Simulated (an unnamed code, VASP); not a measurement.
Ge2W3: VASP beside the unnamed code

The input INCAR:

```
SYSTEM = Ge2W3
PREC     = Accurate       ! precision mode
ENCUT    = 500            ! plane-wave cutoff, eV
EDIFF    = 1E-6           ! SCF threshold, eV
ISMEAR   = 0              ! smearing method
SIGMA    = 0.1            ! smearing width, eV
LREAL    = .FALSE.        ! projectors in reciprocal space
LASPH    = .TRUE.         ! aspherical terms in the spheres
NELM     = 120            ! most SCF steps
ALGO     = Normal         ! electronic algorithm
ISIF     = 2              ! what is computed and relaxed
LWAVE    = .FALSE.        ! write WAVECAR
LCHARG   = .FALSE.        ! write CHGCAR
GGA      = PE             ! functional
NBANDS   = 43             ! bands
GGA_COMPAT= .FALSE.
```

The input KPOINTS:

```
regular mesh
0
G
  6 6 6
  0 0 0
```

Contents of POSCAR:

```
Ge2W3
1.0
    2.3396396300      1.3507915700      4.9547325900
   -2.3396396300      1.3507915700      4.9547325900
    0.0000000000     -2.7015831400      4.9547325900
Ge W
2 3
Direct
    0.2000460000      0.2000460000      0.2000460000
    0.7999540000      0.7999540000      0.7999540000
    0.5957440100      0.5957440100      0.5957440100
    0.4042559900      0.4042559900      0.4042559900
    0.0000000000      0.0000000000      0.0000000000
```

Input for the unnamed code:

```yaml
crystal:
  lattice:
    - [2.33963963, 1.35079157, 4.95473259]
    - [-2.33963963, 1.35079157, 4.95473259]
    - [0.0, -2.70158314, 4.95473259]
  atoms:
    - { symbol: Ge, position: [0.200046, 0.200046, 0.200046] }
    - { symbol: Ge, position: [0.799954, 0.799954, 0.799954] }
    - { symbol: W, position: [0.59574401, 0.59574401, 0.59574401] }
    - { symbol: W, position: [0.40425599, 0.40425599, 0.40425599] }
    - { symbol: W, position: [0.0, 0.0, 0.0] }
basis:
  ecutwfc: 420
kpoints:
  mp_grid: { grid: [6, 6, 6] }
hamiltonian:
  xc: pbe
scf:
  occupations: { method: gaussian, width: 0.1 }
  lower_state_search: "off"
output:
  forces: true
  stress: true
  eigenvalues: true
```

Change from the starting cell: species swapped into the Li3Ga2 type (R-3m, No. 166).

Alike in both runs: task single point; functional PBE; k mesh 6 × 6 × 6; occupations gaussian, width 0.1 eV; no spin polarisation.

```csv
,VASP,unnamed code
version,VASP 6.6.1,unnamed code
potentials or method,"VASP PAW PBE potentials, release 64 (Ge_d, W_sv)","scalar-relativistic, plane waves, PAW"
plane-wave cutoff (eV),500,420
valence electrons in the cell,70,70
```

```tsv
	VASP	unnamed code	unnamed code less VASP
gap on the k mesh at the Fermi level (eV)	none	none	-
pressure (GPa)	-22.6	-22.7	-0.08
traceless stress, the component that is largest in VASP (GPa)	-6.28	-6.27	+0.005
rms of the force components (eV/Å)	0.105	0.105	+0.0002
```

Atom by atom the forces differ by 0.000 eV/Å (rms over components). A gap of «none» marks a metal or a gap that the smearing closes. The functional is the same, so the differences come from potentials, cutoffs and numerics.

Neither program's run includes spin-orbit coupling.

Run times:

- unnamed code: 15 s of wall time on 1 thread of an Intel Xeon at 2.5 GHz (Skylake/Cascade Lake), started by `dft run input.yaml --threads 1 --pin off --max-ram 2560MiB --backend cpu --events-out ev --progress --plain --runs-dir out`.

Each time is that of a single run on a host shared with other jobs, which can slow it. A time includes anything else that the run computed. The unnamed code was a development build. These times show the scale of the cost.
